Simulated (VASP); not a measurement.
# TiH5 (P-6m2) in VASP: notebook, part 2 of 2

VASP 6.6.1. The steps go on from the part before.

### 3 Relaxation of cell and atoms, PBE

This run uses another cell than the first one, of 10.58 Å³/atom.

Contents of INCAR:

```
SYSTEM = TiH5
  PREC = Accurate
  ENCUT = 500
  EDIFF = 1E-7
  ISMEAR = 0
  SIGMA = 0.2
  LREAL = .False.
  LASPH = .True.
  NELM = 120
  ALGO = Normal
  ISIF = 3
  LWAVE = .False.
  LCHARG = .False.
  GGA = PE
  IBRION = 2
  NSW = 36
  EDIFFG = -0.08
  GGA_COMPAT = .False.
  NELMIN = 4
```

Contents of KPOINTS:

```
Automatic mesh
0
Gamma
  5 5 4
  0 0 0
```

Contents of POSCAR:

```
TiH5
1.0
    3.9916867800      0.0000000000      0.0000000000
   -1.9958433900      3.4569021600      0.0000000000
    0.0000000000      0.0000000000      4.6010650900
Ti H
1 5
Direct
    0.6666666700      0.3333333300      0.5000000000
    0.2474458000      0.7525542000      0.5000000000
    0.2474458000      0.4948915900      0.5000000000
    0.5051084100      0.7525542000      0.5000000000
    0.6666666700      0.3333333300      0.1115167400
    0.6666666700      0.3333333300      0.8884832600
```

Potentials or basis: VASP PAW PBE potentials, release 64 (Ti_sv, H).

Started as:

```
> cat potpaw_PBE.64/Ti_sv/POTCAR potpaw_PBE.64/H/POTCAR > POTCAR
> mpirun -np 1 vasp_std > vasp.out
```

OUTCAR:

```text
SYSTEM = TiH5
   PREC = Accurate
   ENCUT = 500
   EDIFF = 1E-7
   ISMEAR = 0
   LREAL = .False.
   LASPH = .True.
   NELM = 120
   ISIF = 3
   GGA = PE
   IBRION = 2
   NSW = 36
   EDIFFG = -0.08
   NELMIN = 4

 ion  position               nearest neighbor table
   1  0.667  0.333  0.500-   5 1.79   6 1.79
   2  0.247  0.753  0.500-
   3  0.247  0.495  0.500-
   4  0.505  0.753  0.500-
   5  0.667  0.333  0.112-   1 1.79
   6  0.667  0.333  0.888-   1 1.79

  LATTYP: Found a hexagonal cell.
 ALAT       =     3.9916867800
 C/A-ratio  =     1.1526618554

  Lattice vectors:

 A1 = (   3.9916867800,   0.0000000000,   0.0000000000)
 A2 = (  -1.9958433900,   3.4569021600,   0.0000000000)
 A3 = (   0.0000000000,   0.0000000000,   4.6010650900)

Analysis of symmetry for initial positions (statically):
=====================================================================
 Subroutine PRICEL returns:
 Original cell was already a primitive cell.

 Routine SETGRP: Setting up the symmetry group for a
 hexagonal supercell.

 Subroutine GETGRP returns: Found 12 space group operations
 (whereof 12 operations were pure point group operations)
 out of a pool of 24 trial point group operations.

The static configuration has the point symmetry D_3h.

Analysis of symmetry for dynamics (positions and initial velocities):
=====================================================================
 Subroutine PRICEL returns:
 Original cell was already a primitive cell.

 Routine SETGRP: Setting up the symmetry group for a
 hexagonal supercell.

 Subroutine GETGRP returns: Found 12 space group operations
 (whereof 12 operations were pure point group operations)
 out of a pool of 24 trial point group operations.

The dynamic configuration has the point symmetry D_3h.

[... 119 lines left out ...]
  Thomas-Fermi vector in A             =   2.190362
   LORBIT       =      0    0 simple, 1 ext, 2 COOP (PROOUT), +10 PAW based schemes
   GGA     = PE    functional components
   LHFCALC =     F    Hartree Fock is set to
   AEXX    =    0.0000 exact exchange contribution
   IVDW    =     0    specifies the selected vdW correction
   LEPSILON=     F    determine dielectric tensor
   LRPA    =     F    only Hartree local field effects (RPA)
 conjugate gradient relaxation of ions
 non-spin polarized calculation
 Gauss-broadening in eV      SIGMA  =   0.20
  energy-cutoff  :      500.00
  volume of cell :       63.49
 maximum number of plane-waves:      1636
 NGX is ok and might be reduce to    30

--------------------------------------- Ionic step        1  -------------------------------------------

 number of electron      17.0000011 magnetization

 Free energy of the ion-electron system (eV)
  ---------------------------------------------------
  ext. energy  EPLUGINS =         0.00000000
  ---------------------------------------------------
  free energy    TOTEN  =       -19.59814361 eV

  energy without entropy =      -19.51319634  energy(sigma->0) =      -19.55566998

------------------------ aborting loop because EDIFF is reached ----------------------------------------

  FORCE on cell =-STRESS in cart. coord.  units (eV):
  Direction    XX          YY          ZZ          XY          YZ          ZX
  --------------------------------------------------------------------------------------
  -------------------------------------------------------------------------------------
  Total       -0.3632139     -0.3632139      2.9563685      0.0000000     -0.0000000      0.0000000
  in kB       -9.1658169     -9.1658169     74.6048783      0.0000000     -0.0000000      0.0000000
  external PRESSURE =      18.7577482 kB  Pullay stress =       0.0000000 kB
[... 101 lines left out ...]
  FREE ENERGIE OF THE ION-ELECTRON SYSTEM (eV)
  ---------------------------------------------------
  free  energy   TOTEN  =       -21.5157791834 eV

  energy  without entropy=      -21.4209770770  energy(sigma->0) =      -21.46837813

[... ionic steps 4 to 9 ...]

--------------------------------------- Ionic step       10  -------------------------------------------

 number of electron      17.0000004 magnetization

------------------------ aborting loop because EDIFF is reached ----------------------------------------
[... 75 lines left out ...]
--------------------------------------- Ionic step       12  -------------------------------------------

 number of electron      17.0000006 magnetization

 Free energy of the ion-electron system (eV)
  ---------------------------------------------------
  ext. energy  EPLUGINS =         0.00000000
  ---------------------------------------------------
  free energy    TOTEN  =       -21.95939430 eV

  energy without entropy =      -21.86765070  energy(sigma->0) =      -21.91352250

 E-fermi :   1.1170     XC(G=0):  -7.7168

 val. band max:        1.1159447231   @ k =   0.2000   0.2000   0.2500
 cond. band min:       1.1250207571   @ k =   0.4000   0.0000   0.2500
 fundamental gap:      0.0090760340
 Fermi energy:         1.1169636615

 k-point     1 :       0.0000    0.0000    0.0000
  band No.  band energies     occupation
      1     -56.1183      2.00000
      2     -32.6151      2.00000
      3     -32.2356      2.00000
      4     -32.2356      2.00000
      5      -7.6614      2.00000
      6      -5.9391      2.00000
      7      -1.0498      2.00000
      8      -1.0498      2.00000
      9       2.0402      0.00000
     10       2.3458      0.00000
     11       2.3458      0.00000
     12       3.3623      0.00000
[... 241 lines left out ...]
  FREE ENERGIE OF THE ION-ELECTRON SYSTEM (eV)
  ---------------------------------------------------
  free  energy   TOTEN  =       -21.9593942961 eV

  energy  without entropy=      -21.8676506982  energy(sigma->0) =      -21.91352250

 reached required accuracy - stopping structural energy minimisation
```

OSZICAR:

```text
N       E                     dE             d eps       ncg     rms          rms(c)
DAV:   1     0.113371736032E+03    0.11337E+03   -0.84821E+03   360   0.128E+03
DAV:   2    -0.635934828776E+01   -0.11973E+03   -0.11690E+03   364   0.345E+02
DAV:   3    -0.221611575155E+02   -0.15802E+02   -0.15134E+02   712   0.105E+02
[... 150 lines left out ...]
DAV:   4    -0.219593896580E+02    0.30827E-04   -0.17559E-04   448   0.160E-01    0.278E-02
DAV:   5    -0.219593921855E+02   -0.25275E-05   -0.25214E-05   480   0.440E-02    0.982E-03
DAV:   6    -0.219593942278E+02   -0.20423E-05   -0.32976E-06   472   0.177E-02    0.245E-03
DAV:   7    -0.219593943391E+02   -0.11120E-06   -0.17964E-07   332   0.480E-03    0.476E-04
DAV:   8    -0.219593942961E+02    0.42926E-07   -0.22240E-08   180   0.206E-03
  12 F= -.21959394E+02 E0= -.21913522E+02  d E =-.243226E-02
```

It took 2.6 min on 1 thread of Intel Xeon (Emerald Rapids), shared host; peak memory 0.18 GiB.

Results:

```yaml
Free_energy: -21.9594 eV
Relaxed_volume: 10.12 Å³/atom
Relaxed_cell: a = 3.751 Å, b = 3.751 Å, c = 4.985 Å, α = 90.00°, β = 90.00°, γ = 120.00°
Space_group_after_relaxing_to_0.1_Å: P6/mmm (No. 191)
Energy_gained_by_relaxing: 393.5 meV/atom
Ionic_steps: 12
Pressure_after_relaxing: -0.1 GPa
Largest_force_after_relaxing: 0.019 eV/Å
Band_gap_on_the_k_mesh: zero (an odd number of electrons rules out a gap without spin polarisation)
```

Forces in eV/Å, atoms in the order of the input:
```
Ti   0.000  0.000  0.000
H   -0.007  0.004  0.000
H    0.000 -0.008  0.000
H    0.007  0.004  0.000
H    0.000  0.000  0.019
H    0.000  0.000 -0.019
```

Stress tensor (GPa, compression positive):
```
 0.03  0.00  0.00
 0.00  0.03  0.00
 0.00  0.00 -0.34
```

The path:
```
step  energy change (eV)  largest force (eV/Å)  pressure (GPa)  volume (Å³)
   1              0.0000                3.1670            1.88        63.49
   2             -1.1960                1.6160           -2.15        64.62
   3             -1.9176                0.8137           -3.59        65.88
   4             -1.5615                7.8584           -0.17        68.35
   5             -2.0977                1.2102           -3.27        66.65
   6             -2.1102                1.7801           -3.03        66.91
   7             -2.2334                1.0948           -3.32        64.44
   8             -2.2725                0.5896           -3.53        65.44
   9             -2.3519                0.3385           -1.19        61.94
  10             -2.3588                0.2233           -0.18        60.69
  11             -2.3596                0.2425           -0.02        60.79
  12             -2.3613                0.0188           -0.09        60.75
```

Final structure:
```
Ti H
1.0
     3.75110    0.00000    0.00000
    -1.87555    3.24855    0.00000
     0.00000    0.00000    4.98498
Ti H
1 5
Cartesian
  1.8756 1.0829 2.4925
  -0.9362 2.7062 2.4925
  0.0000 1.0847 2.4925
  0.9362 2.7062 2.4925
  1.8756 1.0829 0.4139
  1.8756 1.0829 4.5710
```

Caveat: the k points lie up to 0.39 Å⁻¹ apart in the final cell, too coarse for converged energies and pressures of a metal; an odd number of electrons without spin polarisation forces a metal; a magnetic or distorted state may lie lower.

The gap in the log of VASP goes by the Fermi energy; the results here count the filled bands.